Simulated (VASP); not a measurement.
# Y2Ge (P6/mmm) in VASP: relaxation of cell and atoms with PBE

Aim: the relaxation of cell and atoms of Y2Ge with PBE.

All numbers are computed with VASP 6.6.1; they aren't measurements. Logs are shortened: lines on timing, memory, paths and dates and some standing lists are left out, and cuts for length are marked.

## Step 1: The cell of the first run

It takes space group P6/mmm (No. 191, hexagonal). The conventional cell has a = 4.764 Å, b = 4.764 Å, c = 3.351 Å, α = 90.00°, β = 90.00°, γ = 120.00°. Y (site symmetry -6m2) has 5 Y at 2.75 to 3.35 Å and 6 Ge at 3.22 Å within 3.6 Å. Within 4.2 Å of Ge (site symmetry 6/mmm) lie 12 Y at 3.22 Å and 2 Ge at 3.35 Å.

## Step 2: Relaxation of cell and atoms, PBE

INCAR reads:

```
SYSTEM = Y2Ge
PREC = Accurate
ENCUT = 500
EDIFF = 1E-7
ISMEAR = 0
SIGMA = 0.1
LREAL = .False.
LASPH = .True.
NELM = 120
ALGO = Normal
ISIF = 3
LWAVE = .False.
LCHARG = .False.
GGA = PE
IBRION = 2
NSW = 90
EDIFFG = -0.04
GGA_COMPAT = .False.
NELMIN = 4
```

KPOINTS reads:

```
regular mesh
0
Gamma
  6 6 6
  0 0 0
```

POSCAR reads:

```
Y2Ge
1.0
    4.7644725684      0.0000000000      0.0000000000
   -2.3822362843      4.1261542799      0.0000000000
    0.0000000000      0.0000000000      3.3511594382
Y Ge
2 1
Direct
    0.3333333333      0.6666666667      0.5000000000
    0.6666666667      0.3333333333      0.5000000000
    0.0000000000      0.0000000000      0.0000000000
```

Potentials or basis: VASP PAW PBE potentials, release 64 (Y_sv, Ge_d).

Launch:

```console
$ cat potpaw_PBE.64/Y_sv/POTCAR potpaw_PBE.64/Ge_d/POTCAR > POTCAR
$ mpirun -np 1 vasp_std > vasp.out
```

OUTCAR:

```text
SYSTEM = Y2Ge
   PREC = Accurate
   ENCUT = 500
   EDIFF = 1E-7
   ISMEAR = 0
   LREAL = .False.
   LASPH = .True.
   NELM = 120
   ISIF = 3
   GGA = PE
   IBRION = 2
   NSW = 90
   EDIFFG = -0.04
   NELMIN = 4

 ion  position               nearest neighbor table
   1  0.333  0.667  0.500-   2 2.75   2 2.75   2 2.75   3 3.22   3 3.22   3 3.22   3 3.22   3 3.22
                             3 3.22   2 4.34   2 4.34   2 4.34   2 4.34   2 4.34   2 4.34
   2  0.667  0.333  0.500-   1 2.75   1 2.75   1 2.75   3 3.22   3 3.22   3 3.22   3 3.22   3 3.22
                             3 3.22   1 4.34   1 4.34   1 4.34   1 4.34   1 4.34   1 4.34
   3  0.000  0.000  0.000-   1 3.22   2 3.22   1 3.22   2 3.22   2 3.22   2 3.22   1 3.22   1 3.22
                             2 3.22   2 3.22   1 3.22   1 3.22

  LATTYP: Found a hexagonal cell.
 ALAT       =     4.7644725684
 C/A-ratio  =     0.7033642004

  Lattice vectors:

 A1 = (   4.7644725684,   0.0000000000,   0.0000000000)
 A2 = (  -2.3822362843,   4.1261542799,   0.0000000000)
 A3 = (   0.0000000000,   0.0000000000,   3.3511594382)

Analysis of symmetry for initial positions (statically):
=====================================================================
 Subroutine PRICEL returns:
 Original cell was already a primitive cell.

 Routine SETGRP: Setting up the symmetry group for a
 hexagonal supercell.

 Subroutine GETGRP returns: Found 24 space group operations
 (whereof 24 operations were pure point group operations)
 out of a pool of 24 trial point group operations.

The static configuration has the point symmetry D_6h.

Analysis of symmetry for dynamics (positions and initial velocities):
=====================================================================
 Subroutine PRICEL returns:
 Original cell was already a primitive cell.

 Routine SETGRP: Setting up the symmetry group for a
 hexagonal supercell.

 Subroutine GETGRP returns: Found 24 space group operations
 (whereof 24 operations were pure point group operations)
 out of a pool of 24 trial point group operations.

The dynamic configuration has the point symmetry D_6h.

 Subroutine INISYM returns: Found 24 space group operations
 (whereof 24 operations are pure point group operations),
 and found     1 'primitive' translations

----------------------------------------------------------------------------------------

                                     Primitive cell

  volume of cell :      65.8803

  direct lattice vectors                    reciprocal lattice vectors
     4.764472568  0.000000000  0.000000000     0.209886821  0.121178212  0.000000000
    -2.382236284  4.126154280  0.000000000     0.000000000  0.242356425  0.000000000
     0.000000000  0.000000000  3.351159438     0.000000000  0.000000000  0.298404185

  length of vectors
     4.764472568  4.764472568  3.351159438     0.242356425  0.242356425  0.298404185

  position of ions in fractional coordinates (direct lattice)
     0.333333333  0.666666667  0.500000000
     0.666666667  0.333333333  0.500000000
     0.000000000  0.000000000  0.000000000

  ion indices of the primitive-cell ions
   primitive index   ion index
                 1           1
                 2           2
                 3           3

----------------------------------------------------------------------------------------

 KPOINTS: regular mesh

Automatic generation of k-mesh.
 Grid dimensions read from file:
 generate k-points for:    6    6    6

 Generating k-lattice:

  Cartesian coordinates                     Fractional coordinates (reciprocal lattice)
     0.034981137  0.020196369  0.000000000     0.166666667  0.000000000  0.000000000
     0.000000000  0.040392737  0.000000000     0.000000000  0.166666667  0.000000000
     0.000000000  0.000000000  0.049734031     0.000000000  0.000000000  0.166666667

  Length of vectors
     0.040392737  0.040392737  0.049734031

  Shift w.r.t. Gamma in fractional coordinates (k-lattice)
     0.000000000  0.000000000  0.000000000

 Subroutine IBZKPT returns following result:
 ===========================================

 Found     28 irreducible k-points:

 Following reciprocal coordinates:
            Coordinates               Weight
  0.000000  0.000000  0.000000      1.000000
  0.166667  0.000000  0.000000      6.000000
  0.333333  0.000000  0.000000      6.000000
  0.500000  0.000000  0.000000      3.000000
  0.166667  0.166667  0.000000      6.000000
  0.333333  0.166667  0.000000     12.000000
[... 16 lines left out ...]
  0.166667  0.000000  0.500000      6.000000
  0.333333  0.000000  0.500000      6.000000
 [... further k-points ...]
   k-points           NKPTS =     28   k-points in BZ     NKDIM =     28   number of bands    NBANDS=     22
   number of dos      NEDOS =    301   number of ions     NIONS =      3
   total plane-waves  NPLWV =  31104
   dimension x,y,z NGX =    36 NGY =   36 NGZ =   24
   dimension x,y,z NGXF=    72 NGYF=   72 NGZF=   48
   ions per type =               2   1
   NGX,Y,Z   is equivalent  to a cutoff of  12.56, 12.56, 11.91 a.u.
   NGXF,Y,Z  is equivalent  to a cutoff of  25.12, 25.12, 23.81 a.u.
 SYSTEM =  Y2Ge
   PREC   = accura    normal or accurate (medium, high low for compatibility)
   ISTART =      0    job   : 0-new  1-cont  2-samecut
   ICHARG =      2    charge: 1-file 2-atom 10-const
   ISPIN  =      1    spin polarized calculation?
   LNONCOLLINEAR =      F non collinear calculations
   LSORBIT =      F    spin-orbit coupling
   LASPH  =      T    aspherical Exc in radial PAW
   ENCUT  =  500.0 eV  36.75 Ry    6.06 a.u.   8.69  8.69  6.11*2*pi/ulx,y,z
   NELM   =    120;   NELMIN=  4; NELMDL= -5     # of ELM steps
   EDIFF  = 0.1E-06   stopping-criterion for ELM
   LREAL  =      F    real-space projection
   EDIFFG = -.4E-01   stopping-criterion for IOM
   NSW    =     90    number of steps for IOM
   IBRION =      2    ionic relax: 0-MD 1-quasi-New 2-CG
   NFREE  =      1    steps in history (QN), initial steepest desc. (CG)
   ISIF   =      3    stress and relaxation
   ISYM   =      2    0-nonsym 1-usesym 2-fastsym
   POTIM  = 0.5000    time-step for ionic-motion
   TEBEG  =    0.0;   TEEND  =   0.0 temperature during run
   PSTRESS=    0.0 pullay stress
   NELECT =      36.0000    total number of electrons
   NUPDOWN=      -1.0000    fix difference up-down
   EMIN   =  10.00;   EMAX   =-10.00  energy-range for DOS
   EFERMI =   0.00;   METHOD = LEGACY
   ISMEAR =     0;   SIGMA  =   0.10  broadening in eV -4-tet -1-fermi 0-gaus
   EFERMI_NEDOS =   21; number of points for ismear=-14 and -15
   IALGO  =     38    algorithm
   IMIX   =      4    mixing-type and parameters
     AMIX     =   0.40;   BMIX     =  1.00
     AMIX_MAG =   1.60;   BMIX_MAG =  1.00
  volume/ion in A,a.u.               =      21.96       148.19
  Fermi-wavevector in a.u.,A,eV,Ry     =   1.338414  2.529236 24.372831  1.791353
  Thomas-Fermi vector in A             =   2.466886
   LORBIT       =      0    0 simple, 1 ext, 2 COOP (PROOUT), +10 PAW based schemes
   GGA     = PE    functional components
   LHFCALC =     F    Hartree Fock is set to
   AEXX    =    0.0000 exact exchange contribution
   IVDW    =     0    specifies the selected vdW correction
   LEPSILON=     F    determine dielectric tensor
   LRPA    =     F    only Hartree local field effects (RPA)
 conjugate gradient relaxation of ions
 non-spin polarized calculation
 Gauss-broadening in eV      SIGMA  =   0.10
  energy-cutoff  :      500.00
  volume of cell :       65.88
 maximum number of plane-waves:      1688
 NGX is ok and might be reduce to    36

--------------------------------------- Ionic step        1  -------------------------------------------

 number of electron      36.0000033 magnetization

 Free energy of the ion-electron system (eV)
  ---------------------------------------------------
  ext. energy  EPLUGINS =         0.00000000
  ---------------------------------------------------
  free energy    TOTEN  =       -16.81252241 eV

  energy without entropy =      -16.79584222  energy(sigma->0) =      -16.80418232

------------------------ aborting loop because EDIFF is reached ----------------------------------------

  FORCE on cell =-STRESS in cart. coord.  units (eV):
  Direction    XX          YY          ZZ          XY          YZ          ZX
  --------------------------------------------------------------------------------------
  -------------------------------------------------------------------------------------
  Total        4.8214039      4.8214039     -2.0846116     -0.0000000      0.0000000      0.0000000
  in kB      117.2542829    117.2542829    -50.6967757     -0.0000000      0.0000000      0.0000000
  external PRESSURE =      61.2705967 kB  Pullay stress =       0.0000000 kB
[... 133 lines left out ...]
  energy  without entropy=      -17.1672385980  energy(sigma->0) =      -17.17673353

--------------------------------------- Ionic step        5  -------------------------------------------

 number of electron      35.9999996 magnetization

 Free energy of the ion-electron system (eV)
  ---------------------------------------------------
  ext. energy  EPLUGINS =         0.00000000
  ---------------------------------------------------
  free energy    TOTEN  =       -17.19521931 eV

  energy without entropy =      -17.17224946  energy(sigma->0) =      -17.18373439

 E-fermi :   4.9662     XC(G=0): -10.4916

 val. band max:        4.9661820417   @ k =   0.0000   0.0000   0.1667
 cond. band min:       4.9698500737   @ k =   0.3333   0.3333   0.0000
 fundamental gap:      0.0036680320
 Fermi energy:         4.9662260114

 k-point     1 :       0.0000    0.0000    0.0000
  band No.  band energies     occupation
      1     -37.9160      2.00000
      2     -37.6298      2.00000
      3     -19.6684      2.00000
      4     -19.6231      2.00000
      5     -19.6231      2.00000
      6     -19.5874      2.00000
[... 574 lines left out ...]
      6     -19.5808      2.00000
[... 14 lines left out ...]
     21       6.4782      0.00000
     22       6.5146      0.00000

 [... further k-points ...]
[... 5 lines left out ...]
  --------------------------------------------------------------------------------------
  -------------------------------------------------------------------------------------
  Total        0.0048720      0.0048720     -0.0692800     -0.0000000      0.0000000      0.0000000
  in kB        0.1072531      0.1072531     -1.5251483     -0.0000000      0.0000000      0.0000000
  external PRESSURE =      -0.4368807 kB  Pullay stress =       0.0000000 kB
[... 18 lines left out ...]
  FREE ENERGIE OF THE ION-ELECTRON SYSTEM (eV)
  ---------------------------------------------------
  free  energy   TOTEN  =       -17.1952193089 eV

  energy  without entropy=      -17.1722494638  energy(sigma->0) =      -17.18373439

 reached required accuracy - stopping structural energy minimisation
```

Run time: 3.5 min. Hardware: 1 thread of Intel Xeon 8481C, shared host; peak memory 0.21 GiB.

What came out:

```
Free energy                           : -17.1952 eV
Relaxed volume                        : 24.26 Å³/atom
Relaxed cell                          : a = 5.140 Å, b = 5.140 Å, c = 3.181 Å, α = 90.00°, β = 90.00°, γ = 120.00°
Space group after relaxing (to 0.1 Å) : P6/mmm (No. 191)
Energy gained by relaxing             : 127.6 meV/atom
Ionic steps                           : 5
Pressure after relaxing               : 0.0 GPa
Band gap on the k mesh                : zero (bands 18 and 19 overlap by 1.59 eV)
```

Stress tensor (GPa, compression positive):
```
 0.01  0.00  0.00
 0.00  0.01  0.00
 0.00  0.00 -0.15
```

Step by step:
| step | energy change (eV) | largest force (eV/Å) | pressure (GPa) | volume (Å³) |
| --- | --- | --- | --- | --- |
| 1 | 0.0000 | 0.0000 | 6.13 | 65.88 |
| 2 | -0.3728 | 0.0000 | -0.79 | 73.93 |
| 3 | -0.3738 | 0.0000 | -1.09 | 74.44 |
| 4 | -0.3737 | 0.0000 | -0.97 | 74.26 |
| 5 | -0.3827 | 0.0000 | -0.04 | 72.78 |

Final structure:
```yaml
crystal:
  lattice:
    - [5.13988, 0.00000, 0.00000]
    - [-2.56994, 4.45127, 0.00000]
    - [0.00000, 0.00000, 3.18104]
  atoms:
    - { symbol: Y, position: [0.33333, 0.66667, 0.50000] }
    - { symbol: Y, position: [0.66667, 0.33333, 0.50000] }
    - { symbol: Ge, position: [0.00000, 0.00000, 0.00000] }
```
